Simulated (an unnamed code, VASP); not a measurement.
Given: the input of a run of the unnamed code on SnO2.

input.yaml

```yaml
crystal:
  lattice:
    - [4.738, 0.0, 0.0]
    - [0.0, 4.738, 0.0]
    - [0.0, 0.0, 3.1865]
  atoms:
    - { symbol: Sn, position: [0.5, 0.5, 0.5] }
    - { symbol: Sn, position: [0.0, 0.0, 0.0] }
    - { symbol: O, position: [0.8071, 0.1929, 0.5] }
    - { symbol: O, position: [0.6929, 0.6929, 0.0] }
    - { symbol: O, position: [0.1929, 0.8071, 0.5] }
    - { symbol: O, position: [0.3071, 0.3071, 0.0] }
hamiltonian:
  xc: lda
  pseudopotentials: { kind: paw }
kpoints:
  mp_grid: { grid: [6, 6, 8] }
scf:
  occupations: { method: fermi_dirac, width: 0.05 }
output:
  forces: true
  stress: true
relax:
  f_tol: 0.01
  max_steps: 40
  cell: { stress_tol: 0.05 }
```

Potentials or basis: unnamed-code PAW.

The run is started by

```console
$ dft run input.yaml --threads 2 --pin off --max-ram 5120MiB --backend cpu --events-out ev --progress --plain --runs-dir out
```

Translate it to VASP 6.6.1. Potentials there: VASP PAW LDA potentials, release 64 (Sn_d, O).

As run (the cutoff follows the program's own potentials):

INCAR

```
SYSTEM = SnO2
ALGO     = Normal         ! electronic algorithm
EDIFF    = 1E-6           ! SCF threshold, eV
EDIFFG   = -0.01          ! ionic threshold
ENCUT    = 600            ! plane-wave cutoff, eV
IBRION   = 2              ! ionic algorithm
ISIF     = 3              ! what is computed and relaxed
ISMEAR   = -1             ! smearing method
LASPH    = .TRUE.         ! aspherical terms in the spheres
LCHARG   = .FALSE.        ! write CHGCAR
LREAL    = .FALSE.        ! projectors in reciprocal space
LWAVE    = .FALSE.        ! write WAVECAR
NELM     = 60             ! most SCF steps
NSW      = 60             ! ionic steps
PREC     = Accurate       ! precision mode
SIGMA    = 0.05           ! smearing width, eV
```

The input KPOINTS:

```
k-points
0
G
  6 6 8
  0 0 0
```

File POSCAR:

```
SnO2
1.0
    4.7380000000      0.0000000000      0.0000000000
    0.0000000000      4.7380000000      0.0000000000
    0.0000000000      0.0000000000      3.1865000000
Sn O
2 4
Direct
    0.5000000000      0.5000000000      0.5000000000
    0.0000000000      0.0000000000      0.0000000000
    0.8071000000      0.1929000000      0.5000000000
    0.6929000000      0.6929000000      0.0000000000
    0.1929000000      0.8071000000      0.5000000000
    0.3071000000      0.3071000000      0.0000000000
```

Potentials or basis: VASP PAW LDA potentials, release 64 (Sn_d, O).

Launch:

```console
$ cat potpaw_LDA.64/Sn_d/POTCAR potpaw_LDA.64/O/POTCAR > POTCAR
$ mpirun -np 1 vasp_std > vasp.out
```

Both were run:

|  | VASP | unnamed code | unnamed code less VASP |
| --- | --- | --- | --- |
| relaxed volume (Å³/atom) | 11.90 | 11.86 | -0.046 |
| relaxed length of the cell vector where the two differ most in proportion (Å) | 3.195 | 3.190 | -0.0047 |

LDA's correlation is that of Perdew and Zunger in VASP and of Perdew and Wang (1992) in the unnamed code.

Noted on the unnamed code's run: Pulay correction over one GPa; the plane-wave basis is chosen anew once the cell has moved, so the energies of steps on either side of that aren't comparable.

How long it took:

- unnamed code: 14 s of wall time on 2 threads of an Arm Neoverse V2, started by `dft run input.yaml --threads 2 --pin off --max-ram 5120MiB --backend cpu --events-out ev --progress --plain --runs-dir out`.

Each time is that of a single run on a host shared with other jobs, which can slow it. The unnamed code's time covers its whole relaxation, of 7 steps. The unnamed code was a development build.
